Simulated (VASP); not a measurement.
The system is CsI.

```xyz
2
Lattice="4.6660 0.0000 0.0000 0.0000 4.6660 0.0000 0.0000 0.0000 4.6660" Properties=species:S:1:pos:R:3 pbc="T T T"
Cs    0.0000    0.0000    0.0000
I     2.3330    2.3330    2.3330
```

Base run:

```yaml
Program: VASP 6.6.1
Functional: PBE0
Potentials_or_basis: VASP PAW PBE potentials, release 64 (Cs_sv, I)
Cutoff: 400 eV
k_mesh: 4 × 4 × 4
Occupations: gaussian, width 0.02 eV
Spin: no spin polarisation
```

Its results: band gap on the k mesh 5.35 eV (least direct gap 5.46 eV); pressure -0.3 GPa.

Q: The run is repeated on the same cell with these changes: functional from PBE0 to HSE06. What comes out?

A: Band gap on the k mesh 4.65 eV (least direct gap 4.76 eV); pressure -0.2 GPa.

Caveats: the PAW data sets were made with another functional, which shifts forces and pressure a little; spin-orbit coupling is left out, which moves the levels of the heavy elements.

A k mesh can miss the band edges.

Wall-clock times with 2 atoms in the input: PBE0 single point, 15 min; HSE06 single point, 18 min. They ran on one MPI rank of AMD EPYC 7571. Launch command: `mpirun -np 1 vasp_std > vasp.out`. Each time covers all that its run computed. The hosts were shared with other jobs, which can slow a run.
